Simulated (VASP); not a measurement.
# Co in VASP: relaxation of the atoms with PBEsol

Aim: the relaxation of the atoms of Co with PBEsol.

Everything below comes from runs of VASP 6.6.1. Logs are shortened: lines on timing, memory, paths and dates and some standing lists are left out, and cuts for length are marked.

## (1) The cell of the first run

The cell holds a slab with vacuum, 4 atoms: a = 2.456 Å, b = 2.456 Å, c = 22.954 Å, α = 90.00°, β = 90.00°, γ = 120.00°.

## (2) Relaxation of the atoms, PBEsol, collinear spin, ferromagnetic start

Input file INCAR:

```
SYSTEM = Co
PREC = Accurate
ENCUT = 520
EDIFF = 1E-7
ISMEAR = 0
SIGMA = 0.1
LREAL = .False.
LASPH = .True.
NELM = 150
ALGO = Normal
ISIF = 2
LWAVE = .False.
LCHARG = .False.
ISPIN = 2
MAGMOM = 1.8 1.8 1.8 1.8
LORBIT = 11
LMAXMIX = 4
LDIPOL = .True.
IDIPOL = 3
DIPOL = 0.5 0.5 0.500
GGA = PS
IBRION = 2
NSW = 90
EDIFFG = -0.03
KPAR = 2
```

Input file KPOINTS:

```
Automatic mesh
0
Gamma
  12 12 1
  0 0 0
```

Input file POSCAR:

```
Co
1.0
    2.4564188984      0.0000000000      0.0000000000
   -1.2282094492      2.1273211683      0.0000000000
    0.0000000000      0.0000000000     22.9542611580
Co
4
Selective dynamics
Direct
    0.3333333333      0.6666666667      0.3703016160  F F F
    0.6666666667      0.3333333333      0.4567687884  F F F
    0.3333333333      0.6666666667      0.5432312116  T T T
    0.6666666667      0.3333333333      0.6296983840  T T T
```

Potentials or basis: VASP PAW PBE potentials, release 64 (Co).

On the command line:

```console
cat potpaw_PBE.64/Co/POTCAR > POTCAR
mpirun -np 2 vasp_std > vasp.out
```

OUTCAR:

```text
SYSTEM = Co
   PREC = Accurate
   ENCUT = 520
   EDIFF = 1E-7
   ISMEAR = 0
   LREAL = .False.
   LASPH = .True.
   NELM = 150
   ISIF = 2
   ISPIN = 2
   LORBIT = 11
   GGA = PS
   IBRION = 2
   NSW = 90
   EDIFFG = -0.03

 ion  position               nearest neighbor table
   1  0.333  0.667  0.370-   2 2.44   2 2.44   2 2.44
   2  0.667  0.333  0.457-   3 2.44   3 2.44   3 2.44   1 2.44   1 2.44   1 2.44
   3  0.333  0.667  0.543-   2 2.44   2 2.44   2 2.44   4 2.44   4 2.44   4 2.44
   4  0.667  0.333  0.630-   3 2.44   3 2.44   3 2.44

  LATTYP: Found a hexagonal cell.
 ALAT       =     2.4564188984
 C/A-ratio  =     9.3446037127

  Lattice vectors:

 A1 = (   2.4564188984,   0.0000000000,   0.0000000000)
 A2 = (  -1.2282094492,   2.1273211683,   0.0000000000)
 A3 = (   0.0000000000,   0.0000000000,  22.9542611580)

Analysis of symmetry for initial positions (statically):
=====================================================================
 Subroutine PRICEL returns:
 Original cell was already a primitive cell.

 Routine SETGRP: Setting up the symmetry group for a
 hexagonal supercell.

 Subroutine GETGRP returns: Found 12 space group operations
 (whereof 12 operations were pure point group operations)
 out of a pool of 24 trial point group operations.

The static configuration has the point symmetry D_3d.

Analysis of symmetry for dynamics (positions and initial velocities):
=====================================================================
 Subroutine PRICEL returns:
 Original cell was already a primitive cell.

 Routine SETGRP: Setting up the symmetry group for a
 hexagonal supercell.

 Subroutine GETGRP returns: Found 12 space group operations
 (whereof 12 operations were pure point group operations)
 out of a pool of 24 trial point group operations.

The dynamic configuration has the point symmetry D_3d.

Analysis of constrained symmetry for selective dynamics:
=====================================================================
 Subroutine PRICEL returns:
 Original cell was already a primitive cell.

 Routine SETGRP: Setting up the symmetry group for a
 hexagonal supercell.

 Subroutine GETGRP returns: Found  6 space group operations
 (whereof  6 operations were pure point group operations)
 out of a pool of 24 trial point group operations.

The constrained configuration has the point symmetry C_3v.

Analysis of structural, dynamic, and magnetic symmetry:
=====================================================================
 Subroutine PRICEL returns:
 Original cell was already a primitive cell.

 Routine SETGRP: Setting up the symmetry group for a
 hexagonal supercell.

 Subroutine GETGRP returns: Found  6 space group operations
 (whereof  6 operations were pure point group operations)
 out of a pool of 24 trial point group operations.

The overall configuration has the point symmetry C_3v.

 Subroutine INISYM returns: Found  6 space group operations
 (whereof  6 operations are pure point group operations),
 and found     1 'primitive' translations

----------------------------------------------------------------------------------------

                                     Primitive cell

  volume of cell :     119.9496

  direct lattice vectors                    reciprocal lattice vectors
     2.456418898  0.000000000  0.000000000     0.407096689  0.235037383  0.000000000
    -1.228209449  2.127321168  0.000000000     0.000000000  0.470074766  0.000000000
     0.000000000  0.000000000 22.954261158     0.000000000  0.000000000  0.043564896

  length of vectors
     2.456418898  2.456418898 22.954261158     0.470074766  0.470074766  0.043564896

  position of ions in fractional coordinates (direct lattice)
     0.333333333  0.666666667  0.370301616
     0.666666667  0.333333333  0.456768788
     0.333333333  0.666666667  0.543231212
     0.666666667  0.333333333  0.629698384

  ion indices of the primitive-cell ions
   primitive index   ion index
                 1           1
                 2           2
                 3           3
                 4           4

----------------------------------------------------------------------------------------

 KPOINTS: Automatic mesh

Automatic generation of k-mesh.
 Grid dimensions read from file:
 generate k-points for:   12   12    1

 Generating k-lattice:

  Cartesian coordinates                     Fractional coordinates (reciprocal lattice)
     0.033924724  0.019586449  0.000000000     0.083333333  0.000000000  0.000000000
     0.000000000  0.039172897  0.000000000     0.000000000  0.083333333  0.000000000
     0.000000000  0.000000000  0.043564896     0.000000000  0.000000000  1.000000000

  Length of vectors
     0.039172897  0.039172897  0.043564896

  Shift w.r.t. Gamma in fractional coordinates (k-lattice)
     0.000000000  0.000000000  0.000000000

 Subroutine IBZKPT returns following result:
 ===========================================

 Found     19 irreducible k-points:

 Following reciprocal coordinates:
            Coordinates               Weight
  0.000000  0.000000  0.000000      1.000000
  0.083333 -0.000000  0.000000      6.000000
  0.166667 -0.000000  0.000000      6.000000
  0.250000 -0.000000  0.000000      6.000000
  0.333333  0.000000  0.000000      6.000000
  0.416667  0.000000  0.000000      6.000000
[... 11 lines left out ...]
  0.333333  0.250000  0.000000     12.000000
  0.333333  0.333333  0.000000      2.000000
   k-points           NKPTS =     19   k-points in BZ     NKDIM =     19   number of bands    NBANDS=     26
   number of dos      NEDOS =    301   number of ions     NIONS =      4
   total plane-waves  NPLWV =  58320
   dimension x,y,z NGX =    18 NGY =   18 NGZ =  180
   dimension x,y,z NGXF=    36 NGYF=   36 NGZF=  360
   ions per type =               4
   NGX,Y,Z   is equivalent  to a cutoff of  12.18, 12.18, 13.04 a.u.
   NGXF,Y,Z  is equivalent  to a cutoff of  24.36, 24.36, 26.07 a.u.
 SYSTEM =  Co
   PREC   = accura    normal or accurate (medium, high low for compatibility)
   ISTART =      0    job   : 0-new  1-cont  2-samecut
   ICHARG =      2    charge: 1-file 2-atom 10-const
   ISPIN  =      2    spin polarized calculation?
   LNONCOLLINEAR =      F non collinear calculations
   LSORBIT =      F    spin-orbit coupling
   LASPH  =      T    aspherical Exc in radial PAW
   ENCUT  =  520.0 eV  38.22 Ry    6.18 a.u.   4.57  4.57 42.68*2*pi/ulx,y,z
   NELM   =    150;   NELMIN=  2; NELMDL= -5     # of ELM steps
   EDIFF  = 0.1E-06   stopping-criterion for ELM
   LREAL  =      F    real-space projection
   EDIFFG = -.3E-01   stopping-criterion for IOM
   NSW    =     90    number of steps for IOM
   IBRION =      2    ionic relax: 0-MD 1-quasi-New 2-CG
   NFREE  =      1    steps in history (QN), initial steepest desc. (CG)
   ISIF   =      2    stress and relaxation
   ISYM   =      2    0-nonsym 1-usesym 2-fastsym
   POTIM  = 0.5000    time-step for ionic-motion
   TEBEG  =    0.0;   TEEND  =   0.0 temperature during run
   PSTRESS=    0.0 pullay stress
   NELECT =      36.0000    total number of electrons
   NUPDOWN=      -1.0000    fix difference up-down
   EMIN   =  10.00;   EMAX   =-10.00  energy-range for DOS
   EFERMI =   0.00;   METHOD = LEGACY
   ISMEAR =     0;   SIGMA  =   0.10  broadening in eV -4-tet -1-fermi 0-gaus
   EFERMI_NEDOS =   21; number of points for ismear=-14 and -15
   IALGO  =     38    algorithm
   IMIX   =      4    mixing-type and parameters
     AMIX     =   0.40;   BMIX     =  1.00
     AMIX_MAG =   1.60;   BMIX_MAG =  1.00
  volume/ion in A,a.u.               =      29.99       202.36
  Fermi-wavevector in a.u.,A,eV,Ry     =   1.096081  2.071293 16.345958  1.201394
  Thomas-Fermi vector in A             =   2.232417
   LORBIT       =     11    0 simple, 1 ext, 2 COOP (PROOUT), +10 PAW based schemes
   GGA     = PS    functional components
   LHFCALC =     F    Hartree Fock is set to
   AEXX    =    0.0000 exact exchange contribution
   IVDW    =     0    specifies the selected vdW correction
   LEPSILON=     F    determine dielectric tensor
   LRPA    =     F    only Hartree local field effects (RPA)
 conjugate gradient relaxation of ions
 spin polarized calculation
 Gauss-broadening in eV      SIGMA  =   0.10
  energy-cutoff  :      520.00
  volume of cell :      119.95
 maximum number of plane-waves:      3276
   NGX =  9   NGY =  9   NGZ = 85

--------------------------------------- Ionic step        1  -------------------------------------------

 number of electron      35.9999965 magnetization       6.6485401

 Free energy of the ion-electron system (eV)
  ---------------------------------------------------
  ext. energy  EPLUGINS =         0.00000000
  ---------------------------------------------------
  free energy    TOTEN  =       -29.27327326 eV

  energy without entropy =      -29.25265481  energy(sigma->0) =      -29.26296403

------------------------ aborting loop because EDIFF is reached ----------------------------------------

 vacuum level on the upper side and lower side of the slab       (xc-potential included)         0.001         0.001

  FORCE on cell =-STRESS in cart. coord.  units (eV):
  Direction    XX          YY          ZZ          XY          YZ          ZX
  --------------------------------------------------------------------------------------
  -------------------------------------------------------------------------------------
  Total       -2.0961533     -2.0961533     -1.2985028      0.0000000     -0.0000000      0.0000000
  in kB      -27.9985026    -27.9985026    -17.3442149      0.0000000     -0.0000000      0.0000000
  external PRESSURE =     -24.4470734 kB  Pullay stress =       0.0000000 kB
[... 59 lines left out ...]
  FREE ENERGIE OF THE ION-ELECTRON SYSTEM (eV)
  ---------------------------------------------------
  free  energy   TOTEN  =       -29.2904025817 eV

  energy  without entropy=      -29.2714691152  energy(sigma->0) =      -29.28093585

 dipolmoment           0.000000      0.000000      0.005476 electrons x Angstroem

--------------------------------------- Ionic step        3  -------------------------------------------

 number of electron      35.9999970 magnetization       6.6612532

 dipolmoment           0.000000      0.000000     -0.001617 electrons x Angstroem

 Free energy of the ion-electron system (eV)
  ---------------------------------------------------
  ext. energy  EPLUGINS =         0.00000000
  ---------------------------------------------------
  free energy    TOTEN  =       -29.29194752 eV

  energy without entropy =      -29.27356358  energy(sigma->0) =      -29.28275555

 E-fermi :   0.4753     XC(G=0):  -5.6334

 val. band max:        0.4415170976   @ k =   0.4167   0.0000   0.0000
 cond. band min:       0.4818229983   @ k =   0.1667  -0.0000   0.0000
 fundamental gap:      0.0403059007
 Fermi energy:         0.4752834171

 spin component 1

 k-point     1 :       0.0000    0.0000    0.0000
  band No.  band energies     occupation
      1      -8.3520      1.00000
      2      -7.0105      1.00000
      3      -5.4357      1.00000
      4      -4.9618      1.00000
      5      -2.4742      1.00000
      6      -2.3992      1.00000
[... 540 lines left out ...]
     25       6.7790      0.00000
     26       6.8970      0.00000
 Fermi energy:         0.4752834171

 spin component 2

 k-point     1 :       0.0000    0.0000    0.0000
  band No.  band energies     occupation
      1      -8.2655      1.00000
      2      -6.8995      1.00000
      3      -5.0683      1.00000
      4      -4.1251      1.00000
      5      -1.1298      1.00000
      6      -0.8839      1.00000
[... 573 lines left out ...]
  FREE ENERGIE OF THE ION-ELECTRON SYSTEM (eV)
  ---------------------------------------------------
  free  energy   TOTEN  =       -29.2919475164 eV

  energy  without entropy=      -29.2735635777  energy(sigma->0) =      -29.28275555

 reached required accuracy - stopping structural energy minimisation

 vacuum level on the upper side and lower side of the slab         5.645         5.720

 total charge

# of ion       s       p       d       tot
------------------------------------------
    1        0.494   0.433   7.244   8.172
    2        0.503   0.554   7.282   8.339
    3        0.510   0.571   7.296   8.377
    4        0.503   0.449   7.262   8.214
--------------------------------------------------
tot          2.010   2.006  29.085  33.102

 magnetization (x)

# of ion       s       p       d       tot
------------------------------------------
    1       -0.012  -0.042   1.760   1.707
    2       -0.014  -0.049   1.713   1.651
    3       -0.014  -0.049   1.703   1.639
    4       -0.012  -0.041   1.741   1.688
--------------------------------------------------
tot         -0.051  -0.181   6.917   6.685
```

Wall time 7 min (2 MPI ranks of Intel Xeon Platinum 8488C (Sapphire Rapids), shared host); peak memory 0.31 GiB.

What came out:

```yaml
Free_energy: -29.2919 eV
Energy_gained_by_relaxing: 4.7 meV/atom
Ionic_steps: 3
Net_moment: 6.66 μB per cell
Site_moments: Co +1.71, +1.65, +1.64, +1.69 μB
Valence_electrons_inside_the_program's_atomic_spheres: Co 8.17, 8.34, 8.38, 8.21
```

Step by step:
```tsv
step	energy change (eV)	largest force on free atoms (eV/Å)	pressure (GPa)
1	0.0000	0.6001	-2.44
2	-0.0171	0.1832	-2.21
3	-0.0187	0.0041	-2.09
```

Final structure:
```yaml
crystal:
  lattice:
    - [2.45642, 0.00000, 0.00000]
    - [-1.22821, 2.12732, 0.00000]
    - [0.00000, 0.00000, 22.95426]
  atoms:
    - { symbol: Co, position: [0.33333, 0.66667, 0.37030] }
    - { symbol: Co, position: [0.66667, 0.33333, 0.45677] }
    - { symbol: Co, position: [0.33333, 0.66667, 0.54498] }
    - { symbol: Co, position: [0.66667, 0.33333, 0.62848] }
```

Caveat: the PAW data sets were made with another functional, which shifts forces and pressure a little.
